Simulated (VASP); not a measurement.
A run of VASP 6.6.1 is set up as follows.

File INCAR:

```
SYSTEM = MgO
ALGO     = Normal         ! electronic algorithm
EDIFF    = 1E-6           ! SCF threshold, eV
ENCUT    = 600            ! plane-wave cutoff, eV
GGA      = PE             ! functional
GGA_COMPAT= .FALSE.      
ISIF     = 2              ! what is computed and relaxed
ISMEAR   = 0              ! smearing method
LASPH    = .TRUE.         ! aspherical terms in the spheres
LCHARG   = .TRUE.         ! write CHGCAR
LELF     = .TRUE.         ! ELF
LREAL    = .FALSE.        ! projectors in reciprocal space
LVHAR    = .TRUE.       
LWAVE    = .FALSE.        ! write WAVECAR
NBANDS   = 16             ! bands
NELM     = 120            ! most SCF steps
PREC     = Accurate       ! precision mode
SIGMA    = 0.05           ! smearing width, eV
```

The input KPOINTS:

```
k-points
0
G
  9 9 6
  0 0 0
```

File POSCAR:

```
MgO
1.0
    3.4769000000      0.0000000000      0.0000000000
   -1.7384500000      3.0110837264      0.0000000000
    0.0000000000      0.0000000000      4.0267000000
Mg O
2 2
Direct
    0.6666666667      0.3333333333      0.7500000000
    0.3333333333      0.6666666667      0.2500000000
    0.6666666667      0.3333333333      0.2500000000
    0.3333333333      0.6666666667      0.7500000000
```

Potentials or basis: VASP PAW PBE potentials, release 64 (Mg, O).

The run is started by

```bash
$ cat potpaw_PBE.64/Mg/POTCAR potpaw_PBE.64/O/POTCAR > POTCAR
$ mpirun -np 1 vasp_std > vasp.out
```

Q: What does it give for the band gap on the k mesh?

A: 3.69 eV.

Q: Predict the pressure.

A: 11.1 GPa.

Stress tensor (GPa, compression positive):
```
 7.71  0.00  0.00
 0.00  7.71  0.00
 0.00  0.00 17.86
```

Caveat: the stress differs along the axes, from 8 to 18 GPa.

Run time: the PBE single point behind this (4 atoms in its input) took 34 s on one MPI rank of Intel Xeon 8259CL. The host was shared, so the time is rough.
